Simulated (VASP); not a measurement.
# GaP (Imm2) in VASP: further runs

The runs below take GaP through single point, with PBE.

All numbers are computed with VASP 6.6.1; they aren't measurements. Logs are shortened: lines on timing, memory, paths and dates and some standing lists are left out, and cuts for length are marked.

**1. The cell of the first run**

The structure is orthorhombic, space group Imm2 (No. 44). Conventional cell: a = 3.854 Å, b = 3.854 Å, c = 5.450 Å, α = 90.00°, β = 90.00°, γ = 90.00°. Ga (site symmetry mm2) has 4 P at 2.30 to 2.42 Å within 3.0 Å. Within 3.0 Å of P (site symmetry mm2) lie 4 Ga at 2.30 to 2.42 Å.

**2. Single point, PBE**

INCAR

```
SYSTEM = GaP
PREC = Accurate ; ENCUT = 500
EDIFF = 1E-6 ; ISMEAR = 0
SIGMA = 0.01 ; LREAL = .False.
LASPH = .True. ; NELM = 120
ALGO = Normal ; ISIF = 2
LWAVE = .False. ; LCHARG = .True.
GGA = PE ; LELF = .True.
LVHAR = .True. ; NBANDS = 16
GGA_COMPAT = .False.
```

KPOINTS

```
regular mesh
0
Gamma
  6 6 6
  0 0 0
```

POSCAR

```
GaP
1.0
    0.0000000000      2.7252500000      2.7252500000
    2.7252500000      0.0000000000      2.7252500000
    2.7252500000      2.7252500000      0.0000000000
Ga P
1 1
Direct
   -0.0183469406      0.0183469406     -0.0183469406
    0.2500000000      0.2500000000      0.2500000000
```

Potentials or basis: VASP PAW PBE potentials, release 64 (Ga_d, P).

Run with:

```
$ cat potpaw_PBE.64/Ga_d/POTCAR potpaw_PBE.64/P/POTCAR > POTCAR
$ mpirun -np 1 vasp_std > vasp.out
```

OUTCAR:

```text
SYSTEM = GaP
   PREC = Accurate
   ENCUT = 500
   EDIFF = 1E-6
   ISMEAR = 0
   LREAL = .False.
   LASPH = .True.
   NELM = 120
   ISIF = 2
   GGA = PE

 ion  position               nearest neighbor table
   1  0.982  0.018  0.982-   2 2.30   2 2.30   2 2.42   2 2.42
   2  0.250  0.250  0.250-   1 2.30   1 2.30   1 2.42   1 2.42

  LATTYP: Found a face centered cubic cell.
 ALAT       =     5.4505000000

  Lattice vectors:

 A1 = (   0.0000000000,   2.7252500000,   2.7252500000)
 A2 = (   2.7252500000,   0.0000000000,   2.7252500000)
 A3 = (   2.7252500000,   2.7252500000,   0.0000000000)

Analysis of symmetry for initial positions (statically):
=====================================================================
 Subroutine PRICEL returns:
 Original cell was already a primitive cell.

 Routine SETGRP: Setting up the symmetry group for a
 face centered cubic supercell.

 Subroutine GETGRP returns: Found  4 space group operations
 (whereof  4 operations were pure point group operations)
 out of a pool of 48 trial point group operations.

The static configuration has the point symmetry C_2v.

Analysis of symmetry for dynamics (positions and initial velocities):
=====================================================================
 Subroutine PRICEL returns:
 Original cell was already a primitive cell.

 Routine SETGRP: Setting up the symmetry group for a
 face centered cubic supercell.

 Subroutine GETGRP returns: Found  4 space group operations
 (whereof  4 operations were pure point group operations)
 out of a pool of 48 trial point group operations.

The dynamic configuration has the point symmetry C_2v.

 Subroutine INISYM returns: Found  4 space group operations
 (whereof  4 operations are pure point group operations),
 and found     1 'primitive' translations

----------------------------------------------------------------------------------------

                                     Primitive cell

  volume of cell :      40.4808

  direct lattice vectors                    reciprocal lattice vectors
     0.000000000  2.725250000  2.725250000    -0.183469406  0.183469406  0.183469406
     2.725250000  0.000000000  2.725250000     0.183469406 -0.183469406  0.183469406
     2.725250000  2.725250000  0.000000000     0.183469406  0.183469406 -0.183469406
[... 74 lines left out ...]
 SYSTEM =  GaP
   PREC   = accura    normal or accurate (medium, high low for compatibility)
   ISTART =      0    job   : 0-new  1-cont  2-samecut
   ICHARG =      2    charge: 1-file 2-atom 10-const
   ISPIN  =      1    spin polarized calculation?
   LNONCOLLINEAR =      F non collinear calculations
   LSORBIT =      F    spin-orbit coupling
   LASPH  =      T    aspherical Exc in radial PAW
   ENCUT  =  500.0 eV  36.75 Ry    6.06 a.u.   7.03  7.03  7.03*2*pi/ulx,y,z
   NELM   =    120;   NELMIN=  2; NELMDL= -5     # of ELM steps
   EDIFF  = 0.1E-05   stopping-criterion for ELM
   LREAL  =      F    real-space projection
   EDIFFG = 0.1E-04   stopping-criterion for IOM
   NSW    =      0    number of steps for IOM
   IBRION =     -1    ionic relax: 0-MD 1-quasi-New 2-CG
   NFREE  =      0    steps in history (QN), initial steepest desc. (CG)
   ISIF   =      2    stress and relaxation
   ISYM   =      2    0-nonsym 1-usesym 2-fastsym
   POTIM  = 0.5000    time-step for ionic-motion
   TEBEG  =    0.0;   TEEND  =   0.0 temperature during run
   PSTRESS=    0.0 pullay stress
   NELECT =      18.0000    total number of electrons
   NUPDOWN=      -1.0000    fix difference up-down
   EMIN   =  10.00;   EMAX   =-10.00  energy-range for DOS
   EFERMI =   0.00;   METHOD = LEGACY
   ISMEAR =     0;   SIGMA  =   0.01  broadening in eV -4-tet -1-fermi 0-gaus
   EFERMI_NEDOS =   21; number of points for ismear=-14 and -15
   IALGO  =     38    algorithm
   IMIX   =      4    mixing-type and parameters
     AMIX     =   0.40;   BMIX     =  1.00
     AMIX_MAG =   1.60;   BMIX_MAG =  1.00
  volume/ion in A,a.u.               =      20.24       136.59
  Fermi-wavevector in a.u.,A,eV,Ry     =   1.249538  2.361284 21.243377  1.561344
  Thomas-Fermi vector in A             =   2.383574
   LORBIT       =      0    0 simple, 1 ext, 2 COOP (PROOUT), +10 PAW based schemes
   GGA     = PE    functional components
   LHFCALC =     F    Hartree Fock is set to
   AEXX    =    0.0000 exact exchange contribution
   IVDW    =     0    specifies the selected vdW correction
   LEPSILON=     F    determine dielectric tensor
   LRPA    =     F    only Hartree local field effects (RPA)
 non-spin polarized calculation
 Gauss-broadening in eV      SIGMA  =   0.01
  energy-cutoff  :      500.00
  volume of cell :       40.48
 maximum number of plane-waves:      1056
   NGX = 13   NGY = 13   NGZ = 13

 number of electron      18.0000016 magnetization

 Free energy of the ion-electron system (eV)
  ---------------------------------------------------
  ext. energy  EPLUGINS =         0.00000000
  ---------------------------------------------------
  free energy    TOTEN  =        -9.05230336 eV

  energy without entropy =       -9.05230336  energy(sigma->0) =       -9.05230336

 E-fermi :   4.9799     XC(G=0):  -9.8309

 val. band max:        4.9308758355   @ k =   0.0000   0.0000   0.0000
 cond. band min:       6.1179534489   @ k =   0.5000   0.0000   0.5000
 fundamental gap:      1.1870776134
 Fermi energy:         4.9799364175

 k-point     1 :       0.0000    0.0000    0.0000
  band No.  band energies     occupation
      1      -9.9337      2.00000
      2      -9.9311      2.00000
      3      -9.9080      2.00000
      4      -9.8217      2.00000
      5      -9.8206      2.00000
      6      -7.8333      2.00000
[... 433 lines left out ...]
      3      -9.9030      2.00000
      4      -9.8236      2.00000
      5      -9.8178      2.00000
      6      -6.9426      2.00000
[... 8 lines left out ...]
     15      15.1466      0.00000
     16      16.3918      0.00000

 [... further k-points ...]
[... 5 lines left out ...]
  --------------------------------------------------------------------------------------
  -------------------------------------------------------------------------------------
  Total        0.7408258      0.6298897      0.7408258      0.0000000      0.0000000     -0.7719151
  in kB       29.3209233     24.9302160     29.3209233      0.0000000      0.0000000    -30.5513961
  external PRESSURE =      27.8573542 kB  Pullay stress =       0.0000000 kB

 VOLUME and BASIS-vectors are now :
 -----------------------------------------------------------------------------
  energy-cutoff  :      500.00
  volume of cell :       40.48
      direct lattice vectors                 reciprocal lattice vectors
     0.000000000  2.725250000  2.725250000    -0.183469406  0.183469406  0.183469406
     2.725250000  0.000000000  2.725250000     0.183469406 -0.183469406  0.183469406
     2.725250000  2.725250000  0.000000000     0.183469406  0.183469406 -0.183469406

 POSITION                                       TOTAL-FORCE (eV/Angst)
 -----------------------------------------------------------------------------------
      2.72525      5.35050      2.72525         0.000000      0.995142      0.000000
      1.36262      1.36262      1.36262         0.000000     -0.995142      0.000000
 -----------------------------------------------------------------------------------
    total drift:                               -0.000001      0.000166     -0.000000

  FREE ENERGIE OF THE ION-ELECTRON SYSTEM (eV)
  ---------------------------------------------------
  free  energy   TOTEN  =        -9.0523033599 eV

  energy  without entropy=       -9.0523033599  energy(sigma->0) =       -9.05230336
```

stdout:

```text
POSCAR found type information on POSCAR GaP
 POSCAR found :  2 types and       2 ions
 scaLAPACK will be used
 LDA part: xc-table for (Slater+PW92), standard interpolation
 POSCAR, INCAR and KPOINTS ok, starting setup
 FFT: planning ... GRIDC
 FFT: planning ... GRID_SOFT
 FFT: planning ... GRID
 WAVECAR not read
 entering main loop
```

Run time: 26 s. Hardware: 1 thread of Intel Xeon Platinum 8488C (Sapphire Rapids), shared host; peak memory 0.17 GiB.

What came out:

| Property | Result |
| --- | --- |
| Free energy | -9.0523 eV |
| Pressure | 2.8 GPa |
| Largest force | 0.995 eV/Å |
| Band gap on the k mesh | 1.19 eV (least direct gap 1.55 eV) |

Forces on the atoms (eV/Å):
```
Ga   0.000  0.995  0.000
P    0.000 -0.995  0.000
```

Levels at points of the mesh, in eV from the valence-band top:
| k point | band 5 | band 6 | band 7 | band 8 | band 9 | band 10 | band 11 | band 12 | band 13 | band 14 |
| --- | --- | --- | --- | --- | --- | --- | --- | --- | --- | --- |
| (0.00, 0.00, 0.00) | -14.75 | -12.76 | -0.60 | -0.25 | 0.00 | 1.55 | 3.48 | 3.59 | 3.81 | 8.51 |
| (0.50, 0.00, 0.00) | -14.74 | -10.63 | -7.13 | -1.57 | -1.16 | 1.50 | 4.23 | 4.83 | 8.07 | 10.48 |
| (0.00, 0.50, 0.00) | -14.74 | -10.78 | -6.69 | -1.64 | -1.18 | 1.28 | 4.06 | 4.66 | 7.92 | 10.67 |
| (0.50, 0.50, 0.00) | -14.73 | -9.81 | -7.05 | -2.94 | -2.94 | 1.36 | 1.53 | 10.33 | 10.36 | 10.90 |
| (0.50, 0.00, 0.50) | -14.73 | -9.82 | -6.99 | -3.10 | -2.83 | 1.19 | 1.73 | 10.19 | 10.45 | 10.88 |

A k mesh can miss the band edges. PBE gaps usually lie below the measured ones, often by a third to a half.

**3. Single point, PBE**

INCAR

```
SYSTEM = GaP
  PREC = Accurate
  ENCUT = 500
  EDIFF = 1E-6
  ISMEAR = 0
  SIGMA = 0.01
  LREAL = .FALSE.
  LASPH = .TRUE.
  NELM = 120
  ALGO = Normal
  ISIF = 2
  LWAVE = .FALSE.
  LCHARG = .FALSE.
  GGA = PE
  NBANDS = 16
  GGA_COMPAT = .FALSE.
```

KPOINTS

```
regular mesh
0
G
  6 6 6
  0 0 0
```

Changes to POSCAR since step 2:

```diff
@@ -8,3 +8,3 @@
 Direct
-   -0.0183469406      0.0183469406     -0.0183469406
+   -0.0091734703      0.0091734703     -0.0091734703
     0.2500000000      0.2500000000      0.2500000000
```

Potentials or basis: VASP PAW PBE potentials, release 64 (Ga_d, P).

Run with:

```
$ cat potpaw_PBE.64/Ga_d/POTCAR potpaw_PBE.64/P/POTCAR > POTCAR
$ mpirun -np 1 vasp_std > vasp.out
```

It took 27 s on 1 thread of Intel Xeon Platinum 8488C (Sapphire Rapids), shared host; peak memory 0.16 GiB.

It converged, with:

```
Free energy            : -9.0897 eV
Pressure               : 2.5 GPa
Largest force          : 0.501 eV/Å
Band gap on the k mesh : 1.44 eV (least direct gap 1.68 eV)
```

Forces in eV/Å, atoms in the order of the input:
```
Ga   0.000  0.501  0.000
P    0.000 -0.501  0.000
```

Stress tensor (GPa, compression positive):
```
 2.56  0.00 -1.52
 0.00  2.45  0.00
-1.52  0.00  2.56
```

Levels at points of the mesh, in eV from the valence-band top:
| k point | band 6 | band 7 | band 8 | band 9 | band 10 | band 11 | band 12 | band 13 |
| --- | --- | --- | --- | --- | --- | --- | --- | --- |
| (0.00, 0.00, 0.00) | -12.64 | -0.30 | -0.14 | 0.00 | 1.68 | 3.66 | 3.74 | 3.83 |
| (0.50, 0.00, 0.00) | -10.54 | -6.89 | -1.35 | -1.14 | 1.58 | 4.46 | 4.77 | 8.18 |
| (0.00, 0.50, 0.00) | -10.61 | -6.67 | -1.39 | -1.16 | 1.47 | 4.38 | 4.68 | 8.10 |
| (0.50, 0.50, 0.00) | -9.67 | -6.91 | -2.82 | -2.82 | 1.50 | 1.67 | 10.45 | 10.46 |
| (0.50, 0.00, 0.50) | -9.68 | -6.89 | -2.90 | -2.76 | 1.44 | 1.74 | 10.38 | 10.52 |

[end of part 1 of 2]
